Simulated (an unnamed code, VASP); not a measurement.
Si3NiMo: VASP beside the unnamed code

```xyz
5
Lattice="4.8144 0.0000 0.0000 -2.4072 4.1694 0.0000 0.0000 0.0000 4.5581" Properties=species:S:1:pos:R:3 pbc="T T T"
Si    2.4072    0.0000    2.2791
Si   -1.2036    2.0847    2.2791
Si    1.2036    2.0847    2.2791
Ni    0.0000    0.0000    2.2791
Mo    0.0000    0.0000    0.0000
```

Alike in both runs: task relaxation of cell and atoms; functional PBE; k mesh 12 × 12 × 8; occupations gaussian, width 0.1 eV; no spin polarisation.

|  | VASP | unnamed code |
| --- | --- | --- |
| version | VASP 6.6.1 | unnamed code |
| potentials or method | VASP PAW PBE potentials, release 64 (Si, Ni, Mo_sv) | scalar-relativistic, plane waves, PAW |
| plane-wave cutoff (eV) | 600 | 420 |
| valence electrons in the cell | 36 | 44 |

|  | VASP | unnamed code | unnamed code less VASP |
| --- | --- | --- | --- |
| gap on the k mesh at the Fermi level, each at its own relaxed structure (eV) | none | none | - |
| relaxed volume (Å³/atom) | 18.29 | 18.30 | +0.013 |
| relaxed length of the cell vector where the two differ most in proportion (Å) | 4.801 | 4.802 | +0.0018 |

A gap of «none» marks a metal or a gap that the smearing closes. VASP's potentials hold 36 valence electrons a cell and the unnamed code's 44, so a difference there can come from the potentials and not from the codes.

Run times:

- unnamed code: 71 s of wall time on 1 thread of an Arm Neoverse V1, started by `dft run input.yaml --threads 1 --pin off --max-ram 2560MiB --backend cpu --events-out ev --progress --plain --runs-dir out`.

Each time is that of a single run on a host shared with other jobs, which can slow it. The unnamed code's time covers its whole relaxation, of 4 steps. The unnamed code was a development build. These times show the scale of the cost.
